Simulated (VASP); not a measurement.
**CeO2: single point with revPBE**

The system is CeO2, a slab with vacuum.

```
O Ce
1.0
     3.86372    0.00000    0.00000
    -1.93186    3.34608    0.00000
     0.00000    0.00000   24.88679
O Ce
6 3
Direct
  0.00000 0.00000 0.34155
  0.33333 0.66667 0.40493
  0.66667 0.33333 0.46831
  0.00000 0.00000 0.53218
  0.33333 0.66667 0.59379
  0.66667 0.33333 0.65650
  0.66667 0.33333 0.37324
  0.33333 0.66667 0.49993
  0.00000 0.00000 0.62568
```

| Property | Result |
| --- | --- |
| Program | VASP 6.6.1 |
| Task | single point |
| Functional | revPBE |
| Potentials or basis | VASP PAW PBE potentials, release 64 (O, Ce) |
| Cutoff | 520 eV |
| k mesh | 9 × 9 × 1 |
| Occupations | gaussian, width 0.05 eV |
| Spin | no spin polarisation |
| Dipole correction | yes |
| Further INCAR settings | ALGO = Normal; EDIFF = 1e-06; NBANDS = 46; NELMDL = -8 |

```
Largest force          : 0.197 eV/Å
Band gap on the k mesh : 1.82 eV (least direct gap 1.87 eV)
```

Forces on the atoms (eV/Å):
```
O    0.000  0.000 -0.005
O    0.000  0.000  0.050
O    0.000  0.000 -0.197
O    0.000  0.000 -0.006
O    0.000  0.000  0.011
O    0.000  0.000  0.135
Ce   0.000  0.000 -0.099
Ce   0.000  0.000  0.002
Ce   0.000  0.000  0.108
```

Levels at points of the mesh, in eV from the valence-band top:
```csv
k point,band 32,band 33,band 34,band 35,band 36,band 37,band 38,band 39,band 40,band 41
"(0.00, 0.00, 0.00)",-0.73,-0.42,-0.42,-0.38,-0.38,1.82,1.94,1.94,1.99,1.99
```

Wall time 18 min on 1 thread of Intel Xeon 8481C, with other jobs on the host, peak memory 0.53 GiB.

Caveat: the PAW data sets were made with another functional, which shifts forces and pressure a little; spin-orbit coupling is left out, which moves the levels of the heavy elements. Spin polarisation is off, so any magnetic state and its effect on volume and gap are missing.
